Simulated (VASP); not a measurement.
Wanted: the native input for a VASP 6.6.1 run.

```yaml
Task: single point
Functional: PBE
Potentials_or_basis: VASP PAW PBE potentials, release 64 (Ta_pv, Mn_pv, B)
Cutoff: 520 eV
k_mesh: 12 × 12 × 6
Occupations: gaussian, width 0.1 eV
Spin: collinear spin, ferromagnetic start
Starting_moments: "[0.0, 2.35, 0.0, 0.0, 0.0, 0.0] μB"
Dipole_correction: no
Further_INCAR_settings: ALGO = Normal; EDIFF = 1e-06; NBANDS = 31
```

The structure of TaMnB4 lies in POSCAR:

```
TaMnB4
1.0
    3.0724039158      0.0000000000      0.0000000000
   -1.5362019579      2.6607798418      0.0000000000
    0.0000000000      0.0000000000      6.3837500812
Ta Mn B
1 1 4
Direct
    0.0000000000      0.0000000000      0.5000000000
    0.0000000000      0.0000000000      0.0000000000
    0.3333333333      0.6666666667      0.7644116461
    0.3333333333      0.6666666667      0.2355883539
    0.6666666667      0.3333333333      0.7644116461
    0.6666666667      0.3333333333      0.2355883539
```

One way to write it, as run:

INCAR

```
SYSTEM = TaMnB4
PREC = Accurate ; ENCUT = 520
EDIFF = 1E-6 ; ISMEAR = 0
SIGMA = 0.1 ; LREAL = .False.
LASPH = .True. ; NELM = 150
ALGO = Normal ; ISIF = 2
LWAVE = .False. ; LCHARG = .False.
ISPIN = 2 ; MAGMOM = 0 2.35 0 0 0 0
LORBIT = 11 ; LMAXMIX = 4
GGA = PE ; NBANDS = 31
```

KPOINTS

```
regular mesh
0
Gamma
  12 12 6
  0 0 0
```

Potentials or basis: VASP PAW PBE potentials, release 64 (Ta_pv, Mn_pv, B).

Run with:

```bash
$ cat potpaw_PBE.64/Ta_pv/POTCAR potpaw_PBE.64/Mn_pv/POTCAR potpaw_PBE.64/B/POTCAR > POTCAR
$ mpirun -np 1 vasp_std > vasp.out
```

It gave:

- Pressure: -6.8 GPa
- Largest force: 0.008 eV/Å
- Net moment: 2.26 μB per cell
- Site moments: Ta -0.05; Mn +2.33; B -0.01 μB
- Valence electrons inside the program's atomic spheres: Ta 9.00; Mn 11.80; B 1.96

Caveat: the cell stands under tension; a cell with one magnetic atom can't hold antiferromagnetic order, which such compounds often take.

Run time: 84 s on 1 thread of Intel Xeon 8481C (shared host), peak memory 0.33 GiB.
